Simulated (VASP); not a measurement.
Here is a VASP 6.6.1 calculation.

File INCAR:

```
ALGO = Normal ; EDIFF = 1E-6
ENCUT = 520 ; GGA = RP
ISIF = 2 ; ISMEAR = -1
LASPH = True ; LCHARG = False
LREAL = False ; LWAVE = False
NBANDS = 12 ; NELM = 60
PREC = Accurate ; SIGMA = 0.1
```

Contents of KPOINTS:

```
k-points
0
Gamma
  17 17 17
```

The input POSCAR:

```
Cr
1.0
    0.0000000000      1.7751828969      1.7751828969
    1.7751828969      0.0000000000      1.7751828969
    1.7751828969      1.7751828969      0.0000000000
Cr
1
Direct
    0.0000000000      0.0000000000      0.0000000000
```

Potentials or basis: VASP PAW PBE potentials, release 64 (Cr_pv).

The run is started by

```bash
$ cat potpaw_PBE.64/Cr_pv/POTCAR > POTCAR
$ mpirun -np 1 vasp_std > vasp.out
```

(1) Estimate the band gap on the k mesh.

(2) Estimate the pressure.

Answers

(1) zero (band 6 reaches 14.00 eV, above the bottom of band 7 at 10.81 eV).

(2) 21.5 GPa.

Caveat: the PAW data sets were made with another functional, which shifts forces and pressure a little; the run has no spin polarisation.

Timing: the RPBE single point behind this took 20 s of wall time on one MPI rank of AMD EPYC 7R43 (Zen 3). The host was shared, so the time is rough.
